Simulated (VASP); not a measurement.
# MoS2 (C2/m) in VASP: single point with PBE+D3(BJ)

Aim: the single point of MoS2 with PBE+D3(BJ).

Everything below comes from runs of VASP 6.6.1. Logs are shortened: lines on timing, memory, paths and dates and some standing lists are left out, and cuts for length are marked.

### Step 1. The cell of the first run

Symmetry: C2/m, No. 12, monoclinic system. Conventional cell: a = 5.429 Å, b = 3.134 Å, c = 17.731 Å, α = 90.00°, β = 96.59°, γ = 90.00°. Mo (site symmetry m) has 6 S at 2.42 Å and 6 Mo at 3.13 Å within 3.2 Å. Within 3.2 Å of Mo (site symmetry 2/m) lie 6 S at 2.42 Å and 6 Mo at 3.13 Å. Within 3.2 Å of S (site symmetry m) lie 3 Mo at 2.42 Å and 9 S at 2.96 to 3.16 Å. S (site symmetry m) has 3 Mo at 2.42 Å and 9 S at 3.13 to 3.29 Å within 3.3 Å. Within 3.3 Å of S (site symmetry m) lie 3 Mo at 2.42 Å and 9 S at 3.13 to 3.29 Å.

### Step 2. Single point, PBE+D3(BJ) (the part above a cut slid along it)

File INCAR:

```
SYSTEM = MoS2
PREC     = Accurate       ! precision mode
ENCUT    = 520            ! plane-wave cutoff, eV
EDIFF    = 1E-6           ! SCF threshold, eV
ISMEAR   = 0              ! smearing method
SIGMA    = 0.15           ! smearing width, eV
LREAL    = .FALSE.        ! projectors in reciprocal space
LASPH    = .TRUE.         ! aspherical terms in the spheres
NELM     = 80             ! most SCF steps
ALGO     = Normal         ! electronic algorithm
ISIF     = 2              ! what is computed and relaxed
LWAVE    = .FALSE.        ! write WAVECAR
LCHARG   = .FALSE.        ! write CHGCAR
GGA      = PE             ! functional
IVDW     = 12             ! dispersion correction
NBANDS   = 49             ! bands
```

File KPOINTS:

```
regular mesh
0
G
  14 14 3
  0 0 0
```

File POSCAR:

```
MoS2
1.0
   -3.1342106946      0.0000000000      0.0000000000
   -1.5671053473     -2.7143060823      0.0000000000
   -1.7629935157     -1.0178647809     17.6135570258
Mo S
3 6
Direct
    0.6032732272      0.6032732272      0.1690491719
    0.6830581574     -0.3169418426      0.8451782468
    0.1431656923      0.1431656923      0.5071137094
    0.3156064806      0.3156064806      0.9361604962
   -0.2242859845      0.7757140155      0.5980959587
    0.2358215504      0.2358215504      0.2600314213
    0.5106173691      0.5106173691      0.4161314601
    0.9707249040     -0.0292750960      0.0780669226
    0.0505098343      0.0505098343      0.7541959975
```

Potentials or basis: VASP PAW PBE potentials, release 64 (Mo_sv, S).

The run is started by

```bash
$ cat potpaw_PBE.64/Mo_sv/POTCAR potpaw_PBE.64/S/POTCAR > POTCAR
$ mpirun -np 1 vasp_std > vasp.out
```

OUTCAR:

```text
SYSTEM = MoS2
   PREC = Accurate
   ENCUT = 520
   EDIFF = 1E-6
   ISMEAR = 0
   LREAL = .FALSE.
   LASPH = .TRUE.
   NELM = 80
   ISIF = 2
   GGA = PE
   IVDW = 12
 IVDW          = 12

 ion  position               nearest neighbor table
   1  0.603  0.603  0.169-   8 2.42   8 2.42   8 2.42   6 2.42   6 2.42   6 2.42
   2  0.683  0.683  0.845-   9 2.42   9 2.42   9 2.42   4 2.42   4 2.42   4 2.42
   3  0.143  0.143  0.507-   5 2.42   7 2.42   5 2.42   7 2.42   5 2.42   7 2.42
   4  0.316  0.316  0.936-   2 2.42   2 2.42   2 2.42
   5  0.776  0.776  0.598-   3 2.42   3 2.42   3 2.42
   6  0.236  0.236  0.260-   1 2.42   1 2.42   1 2.42
   7  0.511  0.511  0.416-   3 2.42   3 2.42   3 2.42
   8  0.971  0.971  0.078-   1 2.42   1 2.42   1 2.42
   9  0.051  0.051  0.754-   2 2.42   2 2.42   2 2.42

  LATTYP: Found a base centered monoclinic cell.
 ALAT       =     5.4286121647
 B/A-ratio  =     0.5773502692
 C/A-ratio  =     3.2661771389
 COS(beta)  =    -0.1148131237

  Lattice vectors:

 A1 = (   3.1342106946,   0.0000000000,   0.0000000000)
 A2 = (   1.5671053473,   2.7143060823,   0.0000000000)
 A3 = (  -1.7629935157,  -1.0178647809,  17.6135570258)

Analysis of symmetry for initial positions (statically):
=====================================================================
 Subroutine PRICEL returns:
 Original cell was already a primitive cell.

 Routine SETGRP: Setting up the symmetry group for a
 base centered monoclinic supercell.

 Subroutine GETGRP returns: Found  4 space group operations
 (whereof  2 operations were pure point group operations)
 out of a pool of  4 trial point group operations.

The static configuration has the point symmetry C_1h.
 The point group associated with its full space group is C_2h.

Analysis of symmetry for dynamics (positions and initial velocities):
=====================================================================
 Subroutine PRICEL returns:
 Original cell was already a primitive cell.

 Routine SETGRP: Setting up the symmetry group for a
 base centered monoclinic supercell.

 Subroutine GETGRP returns: Found  4 space group operations
 (whereof  2 operations were pure point group operations)
 out of a pool of  4 trial point group operations.

The dynamic configuration has the point symmetry C_1h.
 The point group associated with its full space group is C_2h.

 Subroutine INISYM returns: Found  4 space group operations
[... 109 lines left out ...]
   ENCUT  =  520.0 eV  38.22 Ry    6.18 a.u.   5.83  5.83 32.97*2*pi/ulx,y,z
   NELM   =     80;   NELMIN=  2; NELMDL= -5     # of ELM steps
   EDIFF  = 0.1E-05   stopping-criterion for ELM
   LREAL  =      F    real-space projection
[... 7 lines left out ...]
   TEBEG  =    0.0;   TEEND  =   0.0 temperature during run
   PSTRESS=    0.0 pullay stress
   NELECT =      78.0000    total number of electrons
   NUPDOWN=      -1.0000    fix difference up-down
   EMIN   =  10.00;   EMAX   =-10.00  energy-range for DOS
   EFERMI =   0.00;   METHOD = LEGACY
   ISMEAR =     0;   SIGMA  =   0.15  broadening in eV -4-tet -1-fermi 0-gaus
   EFERMI_NEDOS =   21; number of points for ismear=-14 and -15
   IALGO  =     38    algorithm
   IMIX   =      4    mixing-type and parameters
     AMIX     =   0.40;   BMIX     =  1.00
     AMIX_MAG =   1.60;   BMIX_MAG =  1.00
  volume/ion in A,a.u.               =      16.65       112.35
  Fermi-wavevector in a.u.,A,eV,Ry     =   1.316927  2.488631 23.596536  1.734296
  Thomas-Fermi vector in A             =   2.447004
   LORBIT       =      0    0 simple, 1 ext, 2 COOP (PROOUT), +10 PAW based schemes
   GGA     = PE    functional components
   LHFCALC =     F    Hartree Fock is set to
   AEXX    =    0.0000 exact exchange contribution
   IVDW    =    12    specifies the selected vdW correction
   LEPSILON=     F    determine dielectric tensor
   LRPA    =     F    only Hartree local field effects (RPA)
 non-spin polarized calculation
 Gauss-broadening in eV      SIGMA  =   0.15
  energy-cutoff  :      520.00
  volume of cell :      149.84
 maximum number of plane-waves:      4067
   NGX = 11   NGY = 11   NGZ = 65

 number of electron      78.0000005 magnetization

 Free energy of the ion-electron system (eV)
  ---------------------------------------------------
  ext. energy  EPLUGINS =         0.00000000
  ---------------------------------------------------
  free energy    TOTEN  =       -62.73389601 eV

  energy without entropy =      -62.69800955  energy(sigma->0) =      -62.71595278

 E-fermi :   8.6165     XC(G=0): -11.3113

 val. band max:        8.6107249659   @ k =  -0.2857   0.2857   0.0000
 cond. band min:       8.6168440323   @ k =   0.0000   0.0000   0.3333
 fundamental gap:      0.0061190664
 Fermi energy:         8.6164928879

 k-point     1 :       0.0000    0.0000    0.0000
  band No.  band energies     occupation
      1     -53.0916      2.00000
      2     -53.0916      2.00000
      3     -53.0720      2.00000
      4     -27.1912      2.00000
      5     -27.1910      2.00000
      6     -27.1675      2.00000
[... 1237 lines left out ...]
     48      11.3712      0.00000
     49      11.6292      0.00000

 [... further k-points ...]

------------------------ aborting loop because EDIFF is reached ----------------------------------------

 Edisp (eV)   -4.11278

 E8    (eV) :    -1.6608

  FORCE on cell =-STRESS in cart. coord.  units (eV):
  Direction    XX          YY          ZZ          XY          YZ          ZX
  --------------------------------------------------------------------------------------
  -------------------------------------------------------------------------------------
  Total       0.79283     0.60355    -0.10858     0.16392     0.19242     0.33329
  in kB       8.47725     6.45343    -1.16096     1.75268     2.05746     3.56363
  external pressure =        4.59 kB  Pullay stress =        0.00 kB

 VOLUME and BASIS-vectors are now :
 -----------------------------------------------------------------------------
  energy-cutoff  :      520.00
  volume of cell :      149.84
      direct lattice vectors                 reciprocal lattice vectors
    -3.134210695  0.000000000  0.000000000    -0.319059597  0.184209144 -0.021290418
    -1.567105347 -2.714306082  0.000000000     0.000000000 -0.368418288 -0.021290418
    -1.762993516 -1.017864781 17.613557026     0.000000000  0.000000000  0.056774449

 POSITION                                       TOTAL-FORCE (eV/Angst)
 -----------------------------------------------------------------------------------
     -3.13421     -1.80954      2.97756         0.040938      0.023636     -0.157890
     -4.70132     -2.71431     14.88660        -0.040938     -0.023636      0.157890
     -1.56711     -0.90477      8.93208        -0.000000      0.000000      0.000000
     -3.13421     -1.80954     16.48912        -0.065293     -0.037697     -0.363576
     -4.70132     -2.71431     10.53460        -0.000465     -0.000268     -0.020296
     -1.56711     -0.90477      4.58008        -0.007146     -0.004126     -0.013830
     -3.13421     -1.80954      7.32956         0.000465      0.000268      0.020296
     -4.70132     -2.71431      1.37504         0.065293      0.037697      0.363576
     -1.56711     -0.90477     13.28407         0.007146      0.004126      0.013830
 -----------------------------------------------------------------------------------
    total drift:                                0.000019      0.000011     -0.000002

  FREE ENERGIE OF THE ION-ELECTRON SYSTEM (eV)
  ---------------------------------------------------
  free  energy   TOTEN  =       -66.8466802306 eV

  energy  without entropy=      -66.8107937742  energy(sigma->0) =      -66.82873700
```

OSZICAR:

```text
N       E                     dE             d eps       ncg     rms          rms(c)
DAV:   1     0.713986671185E+03    0.71399E+03   -0.43858E+04 17140   0.153E+03
DAV:   2    -0.255913347330E+02   -0.73958E+03   -0.71517E+03 18946   0.399E+02
DAV:   3    -0.661610599536E+02   -0.40570E+02   -0.39241E+02 19791   0.836E+01
DAV:   4    -0.671749005803E+02   -0.10138E+01   -0.10032E+01 19243   0.129E+01
DAV:   5    -0.672006464341E+02   -0.25746E-01   -0.25691E-01 20193   0.196E+00    0.412E+01
DAV:   6    -0.645278933383E+02    0.26728E+01   -0.28239E+01 17177   0.254E+01    0.181E+01
DAV:   7    -0.641640046632E+02    0.36389E+00   -0.19506E+01 17579   0.208E+01    0.116E+01
DAV:   8    -0.632013765472E+02    0.96263E+00   -0.71389E+00 18751   0.119E+01    0.630E+00
DAV:   9    -0.627595780054E+02    0.44180E+00   -0.32261E+00 20415   0.634E+00    0.307E+00
DAV:  10    -0.627489781387E+02    0.10600E-01   -0.26398E-01 18146   0.214E+00    0.146E+00
DAV:  11    -0.627335358074E+02    0.15442E-01   -0.64071E-02 18796   0.120E+00    0.552E-01
DAV:  12    -0.627340237798E+02   -0.48797E-03   -0.51777E-03 19906   0.300E-01    0.523E-01
DAV:  13    -0.627338745870E+02    0.14919E-03   -0.10472E-03 18142   0.137E-01    0.183E-01
DAV:  14    -0.627339034227E+02   -0.28836E-04   -0.35247E-04 19276   0.886E-02    0.615E-02
DAV:  15    -0.627338973656E+02    0.60571E-05   -0.33688E-05 18548   0.281E-02    0.443E-02
DAV:  16    -0.627338973310E+02    0.34613E-07   -0.10447E-05 17688   0.123E-02    0.234E-02
DAV:  17    -0.627338962672E+02    0.10639E-05   -0.56204E-06 17738   0.105E-02    0.990E-03
DAV:  18    -0.627338960084E+02    0.25878E-06   -0.12864E-06 10907   0.501E-03
   1 F= -.66846680E+02 E0= -.66828737E+02  d E =-.358865E-01
```

It took 12 min on 1 thread of Intel Xeon 6975P-C (Granite Rapids), shared host; peak memory 0.88 GiB.

Results:

* Free energy: -66.8467 eV
* Pressure: 0.5 GPa
* Largest force: 0.371 eV/Å
* Band gap on the k mesh: zero (bands 39 and 40 overlap by 0.61 eV)
* Dispersion energy per atom: -0.457 eV

Forces on the atoms (eV/Å):
```
Mo   0.041  0.024 -0.158
Mo  -0.041 -0.024  0.158
Mo   0.000  0.000  0.000
S   -0.065 -0.038 -0.364
S    0.000  0.000 -0.020
S   -0.007 -0.004 -0.014
S    0.000  0.000  0.020
S    0.065  0.038  0.364
S    0.007  0.004  0.014
```

Caveat: the cell differs from its parent crystal (the part above a cut slid along it).
